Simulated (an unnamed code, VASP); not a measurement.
Mg: VASP beside the unnamed code

The input INCAR:

```
SYSTEM = Mg
PREC = Accurate ; ENCUT = 520
EDIFF = 1E-7 ; ISMEAR = -1
SIGMA = 0.05 ; LREAL = .FALSE.
LASPH = .TRUE. ; NELM = 60
ALGO = Fast ; ISIF = 2
LWAVE = .FALSE. ; LCHARG = .FALSE.
GGA = RE ; NBANDS = 12
```

The input KPOINTS:

```
regular mesh
0
G
  6 6 2
  0 0 0
```

Contents of POSCAR:

```
Mg
1.0
    3.1768261656      0.0000000000      0.0000000000
   -1.5884130828      2.7512121628      0.0000000000
    0.0000000000      0.0000000000     10.3188620100
Mg
4
Direct
    0.6666666667      0.3333333333      0.7500000000
    0.0000000000      0.0000000000      0.5000000000
    0.3333333333      0.6666666667      0.2500000000
    0.0000000000      0.0000000000      0.0000000000
```

The input input.yaml:

```yaml
crystal:
  lattice:
    - [3.1768261656, 0.0, 0.0]
    - [-1.5884130828, 2.7512121628, 0.0]
    - [0.0, 0.0, 10.31886201]
  atoms:
    - { symbol: Mg, position: [0.6666666667, 0.3333333333, 0.75] }
    - { symbol: Mg, position: [0.0, 0.0, 0.5] }
    - { symbol: Mg, position: [0.3333333333, 0.6666666667, 0.25] }
    - { symbol: Mg, position: [0.0, 0.0, 0.0] }
hamiltonian:
  xc: revpbe
  pseudopotentials: { kind: paw }
kpoints:
  mp_grid: { grid: [6, 6, 2] }
scf:
  occupations: { method: fermi_dirac, width: 0.05 }
  n_extra_bands: 10
output:
  forces: true
  stress: true
  eigenvalues: true
  dos: { projected: true, de: 0.05, nscf_kmesh: { grid: [9, 9, 3] } }
  write_density: true
  write_potential: true
  elf: true
  volumetric_format: npy
```

Alike in both runs: functional revPBE; k mesh 6 × 6 × 2; occupations fermi-dirac, width 0.05 eV; no spin polarisation.

```csv
,VASP,unnamed code
version,VASP 6.6.1,unnamed code
potentials or method,"VASP PAW PBE potentials, release 64 (Mg)",unnamed-code PAW
plane-wave cutoff (eV),520,420
valence electrons in the cell,8,40
task,single point,projected density of states
```

VASP gave:

* gap on the k mesh at the Fermi level (eV): none
* pressure (GPa): 1.6
* traceless stress, the component that is largest in VASP (GPa): 0.66

Problem. Estimate the unnamed code's values.

Solution. gap on the k mesh at the Fermi level (eV): none; pressure (GPa): 1.8; traceless stress, the component that is largest in VASP (GPa): 0.66.

VASP's potentials were made for PBE, not for revPBE. A gap of «none» marks a metal or a gap that the smearing closes. VASP's potentials hold 8 valence electrons a cell and the unnamed code's 40, so a difference there can come from the potentials and not from the codes.

The k mesh is coarse, so the values compare programs but aren't converged.

Cost of the runs:

- unnamed code: 2.3 s of wall time on 2 threads of an AMD EPYC 7R43 (Zen 3), started by `dft run input.yaml --threads 2 --pin off --max-ram 5632MiB --backend cpu --events-out ev --progress --plain --runs-dir out`.

Each run was timed once on a shared host, so it is rough. A time includes anything else that the run computed. The unnamed code was a development build. These times show the scale of the cost.
